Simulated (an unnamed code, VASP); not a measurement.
InSb2 in VASP and in the unnamed code

File INCAR:

```
SYSTEM = InSb2
ALGO = Normal ; EDIFF = 1E-6
EDIFFG = -0.04 ; ENCUT = 600
GGA = PE ; IBRION = 2
ISIF = 3 ; ISMEAR = 0
LASPH = .True. ; LCHARG = .False.
LREAL = .False. ; LWAVE = .False.
NELM = 80 ; NSW = 90
PREC = Accurate ; SIGMA = 0.1
```

File KPOINTS:

```
k-points
0
Gamma
  4 4 4
  0 0 0
```

The input POSCAR:

```
InSb2
1.0
    5.3945050216      0.0000000000      0.0000000000
    0.0000000000      6.5839517482      0.0000000000
    0.0000000000      0.0000000000      4.1101453010
In Sb
2 4
Direct
    0.0000000000      0.0000000000      0.0000000000
    0.5000000000      0.5000000000      0.5000000000
    0.2004000000      0.3787000000      0.0000000000
    0.7996000000      0.6213000000      0.0000000000
    0.7004000000      0.1213000000      0.5000000000
    0.2996000000      0.8787000000      0.5000000000
```

Input for the unnamed code:

```yaml
crystal:
  lattice:
    - [5.3945050216, 0.0, 0.0]
    - [0.0, 6.5839517482, 0.0]
    - [0.0, 0.0, 4.110145301]
  atoms:
    - { symbol: In, position: [0.0, 0.0, 0.0] }
    - { symbol: In, position: [0.5, 0.5, 0.5] }
    - { symbol: Sb, position: [0.2004, 0.3787, 0.0] }
    - { symbol: Sb, position: [0.7996, 0.6213, 0.0] }
    - { symbol: Sb, position: [0.7004, 0.1213, 0.5] }
    - { symbol: Sb, position: [0.2996, 0.8787, 0.5] }
basis:
  ecutwfc: 420
kpoints:
  mp_grid: { grid: [4, 4, 4] }
hamiltonian:
  xc: pbe
scf:
  occupations: { method: gaussian, width: 0.1 }
  lower_state_search: "off"
output:
  forces: true
  stress: true
  eigenvalues: true
relax:
  adjacent_minimum: "off"
  f_tol: 0.04
  max_steps: 70
  cell: { stress_tol: 0.4 }
```

Alike in both runs: task relaxation of cell and atoms; functional PBE; k mesh 4 × 4 × 4; occupations gaussian, width 0.1 eV; no spin polarisation.

|  | VASP | unnamed code |
| --- | --- | --- |
| version | VASP 6.6.1 | unnamed code |
| potentials or method | VASP PAW PBE potentials, release 64 (In_d, Sb), cutoff 600 eV | scalar-relativistic, plane waves, PAW |
| valence electrons in the cell | 46 | 86 |

VASP gave:

```
gap on the k mesh at the Fermi level, each at its own relaxed structure (eV) : none
relaxed volume (Å³/atom)                                                     : 31.95
relaxed cell length with the largest relative difference (Å)                 : 5.976
```

Which values does the unnamed code return?

gap on the k mesh at the Fermi level, each at its own relaxed structure (eV): none; relaxed volume (Å³/atom): 31.90; relaxed cell length with the largest relative difference (Å): 5.950.

A gap of «none» marks a metal or a gap that the smearing closes. VASP's potentials hold 46 valence electrons a cell and the unnamed code's 86, so a difference there can come from the potentials and not from the codes.

The k mesh is coarse, so the values compare programs but aren't converged. Spin-orbit coupling is off throughout. Noted on VASP's run: the volume moved by over 15 %.

How long it took:

|  | VASP | unnamed code |
| --- | --- | --- |
| wall time | not given | 39 s |
| run on | 1 core | 1 thread |
| processor | Intel Xeon 6975P-C (Granite Rapids) | Intel Xeon 6975P-C (Granite Rapids) |
| launch command | `mpirun -np 1 vasp_std > vasp.out` | `dft run input.yaml --threads 1 --pin off --max-ram 2560MiB --backend cpu --events-out ev --progress --plain --runs-dir out` |

Each run was timed once on a shared host, so it is rough. The unnamed code's time covers its whole relaxation, of 6 steps. The unnamed code was a development build. These times show the scale of the cost.
